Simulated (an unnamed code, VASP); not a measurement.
GaN in VASP and in the unnamed code

```
CELL_PARAMETERS angstrom
5.95166 0.00000 0.00000
0.00000 3.38880 0.00000
0.00000 0.00000 3.20873
ATOMIC_POSITIONS crystal
Ga 0.75000 0.00000 0.35541
Ga 0.00000 0.50000 0.00000
Ga 0.25000 0.00000 0.64459
Ga 0.50000 0.50000 0.00000
N 0.75000 0.50000 0.64459
N 0.00000 0.00000 0.00000
N 0.25000 0.50000 0.35541
N 0.50000 0.00000 0.00000
```

Alike in both runs: task relaxation of cell and atoms; functional PBE; k mesh 4 × 6 × 6; occupations gaussian, width 0.1 eV; no spin polarisation.

|  | VASP | unnamed code |
| --- | --- | --- |
| version | VASP 6.6.1 | unnamed code |
| potentials or method | VASP PAW PBE potentials, release 64 (Ga_d, N), cutoff 600 eV | scalar-relativistic, plane waves, PAW |
| valence electrons in the cell | 72 | 72 |

```tsv
	VASP	unnamed code	unnamed code less VASP
gap on the k mesh at the Fermi level, each at its own relaxed structure (eV)	0.33	0.40	+0.065
relaxed volume (Å³/atom)	9.72	9.71	-0.009
relaxed cell length with the largest relative difference (Å)	4.234	4.262	+0.0279
```

Noted on VASP's run: the volume moved by over 15 %.

Cost of the runs:

- unnamed code: 80 s of wall time on 1 thread of an Intel Xeon 6975P-C (Granite Rapids), started by `dft run input.yaml --threads 1 --pin off --max-ram 2560MiB --backend cpu --events-out ev --progress --plain --runs-dir out`.

Each run was timed once on a host shared with other jobs, which can slow it. The unnamed code's time covers its whole relaxation, of 11 steps. The unnamed code was a development build. These times show the scale of the cost.
